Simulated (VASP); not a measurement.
A run of VASP 6.6.1 is set up as follows.

The input INCAR:

```
SYSTEM = RuIF
ALGO = Normal
DIPOL = 0.5 0.5 0.300
EDIFF = 1E-7
ENCUT = 520
IDIPOL = 3
ISIF = 2
ISMEAR = -1
LASPH = .TRUE.
LCHARG = .FALSE.
LDIPOL = .TRUE.
LREAL = .FALSE.
LWAVE = .FALSE.
NBANDS = 21
NELM = 60
PREC = Accurate
SIGMA = 0.02
```

The input KPOINTS:

```
k-points
0
G
  12 12 1
  0 0 0
```

POSCAR

```
RuIF
1.0
    3.5696331369      0.0000000000      0.0000000000
   -1.7848165685      3.0913929787      0.0000000000
    0.0000000000      0.0000000000     30.0073011232
Ru F I
1 1 1
Direct
    0.3333333333      0.6666666667      0.3003999374
    0.6666666667      0.3333333333      0.3437112881
    0.6666666667      0.3333333333      0.2556697941
```

Potentials or basis: VASP PAW LDA potentials, release 64 (Ru_pv, F, I).

Run with:

```sh
$ cat potpaw_LDA.64/Ru_pv/POTCAR potpaw_LDA.64/F/POTCAR potpaw_LDA.64/I/POTCAR > POTCAR
$ mpirun -np 1 vasp_std > vasp.out
```

Task: Predict the band gap on the k mesh.

Result: 0.80 eV (least direct gap 0.91 eV).

Task: Estimate the largest force.

Result: 0.017 eV/Å.

Forces in eV/Å, atoms in the order of the input:
```
Ru   0.000  0.000 -0.017
F    0.000  0.000  0.006
I    0.000  0.000  0.011
```

Caveat: spin-orbit coupling is left out, which moves the levels of the heavy elements.

Time and hardware: the LDA single point behind this (3 atoms in its input) took 1.9 min (wall time) on one MPI rank of Intel Xeon 6975P-C (Granite Rapids). The host was shared with other jobs, which can slow a run.
